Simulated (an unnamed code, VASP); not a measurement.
**One calculation of TiAl, two programs**

```xyz
2
Lattice="3.2512 0.0000 0.0000 0.0000 3.2512 0.0000 0.0000 0.0000 3.0618" Properties=species:S:1:pos:R:3 pbc="T T T"
Ti    0.0000    0.0000    0.0000
Al    1.6256    1.6256    1.5309
```

Change from the starting cell: strain +0.030 along x and y, -0.030 along z, atoms carried along.

Alike in both runs: task single point; functional PBEsol; k mesh 20 × 20 × 20; occupations gaussian, width 0.15 eV; no spin polarisation.

```csv
,VASP,unnamed code
version,VASP 6.6.1,unnamed code
potentials or method,"VASP PAW PBE potentials, release 64 (Ti_sv, Al)","scalar-relativistic, plane waves, PAW"
plane-wave cutoff (eV),520,420
valence electrons in the cell,15,15
```

```tsv
	VASP	unnamed code	unnamed code less VASP
gap on the k mesh at the Fermi level (eV)	none	none	-
pressure (GPa)	-3.0	-3.1	-0.06
traceless stress, the component that is largest in VASP (GPa)	-1.08	-1.08	0.000
```

VASP's potentials were made for PBE, not for PBEsol. A gap of «none» marks a metal or a gap that the smearing closes.

Run times:

|  | VASP | unnamed code |
| --- | --- | --- |
| wall time | not given | 3.3 s |
| run on | 1 core | 2 threads |
| processor | AMD EPYC 9R45 (Zen 5) | AMD EPYC 9R45 (Zen 5) |
| launch command | `mpirun -np 1 vasp_std > vasp.out` | `dft run input.yaml --threads 2 --pin off --max-ram 5120MiB --backend cpu --events-out ev --progress --plain --runs-dir out` |

Each time is that of a single run on a host shared with other jobs, which can slow it. A time includes anything else that the run computed. The unnamed code was a development build. These times show the scale of the cost.
